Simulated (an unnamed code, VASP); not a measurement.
## Two plane-wave programs on InReS4

```
In Re S
1.0
     4.27861    0.00000    0.00000
     0.00000    4.27861    0.00000
     0.00000    0.00000    6.05082
In Re S
1 1 4
Direct
  0.00000 0.00000 0.00000
  0.50000 0.50000 0.50000
  0.50000 0.00000 0.72658
  0.00000 0.50000 0.27342
  0.50000 0.00000 0.27342
  0.00000 0.50000 0.72658
```

Change from the starting cell: species swapped into the NbVH4 type (P4/mmm, No. 123).

Alike in both runs: task relaxation of cell and atoms; functional PBE; k mesh 4 × 4 × 4; occupations gaussian, width 0.1 eV; collinear spin.

|  | VASP | unnamed code |
| --- | --- | --- |
| version | VASP 6.6.1 | unnamed code |
| potentials or method | VASP PAW PBE potentials, release 64 (In_d, Re, S) | scalar-relativistic, plane waves, PAW |
| plane-wave cutoff (eV) | 600 | 420 |
| valence electrons in the cell | 44 | 52 |

|  | VASP | unnamed code | unnamed code less VASP |
| --- | --- | --- | --- |
| gap on the k mesh at the Fermi level, each at its own relaxed structure (eV) | none | none | - |
| net moment per atom (μB) | 0.00 | 0.00 | 0.000 |
| relaxed volume (Å³/atom) | 18.70 | 18.70 | -0.004 |
| relaxed length of the cell vector where the two differ most in proportion (Å) | 6.284 | 6.316 | +0.0313 |

A gap of «none» marks a metal or a gap that the smearing closes. VASP's potentials hold 44 valence electrons a cell and the unnamed code's 52, so a difference there can come from the potentials and not from the codes. The unnamed code's warnings: seeded moment not kept.

The k mesh is coarse, so the values compare programs but aren't converged. Neither program's run includes spin-orbit coupling.

How long it took:

|  | VASP | unnamed code |
| --- | --- | --- |
| wall time | not given | 55 s |
| run on | 1 core | 1 thread |
| processor | Intel Xeon 8259CL | Arm Neoverse V1 |
| launch command | `mpirun -np 1 vasp_std > vasp.out` | `dft run input.yaml --threads 1 --pin off --max-ram 2560MiB --backend cpu --events-out ev --progress --plain --runs-dir out` |

Each time is that of a single run on a host shared with other jobs, which can slow it. The unnamed code's time covers its whole relaxation, of 5 steps. The unnamed code was a development build.
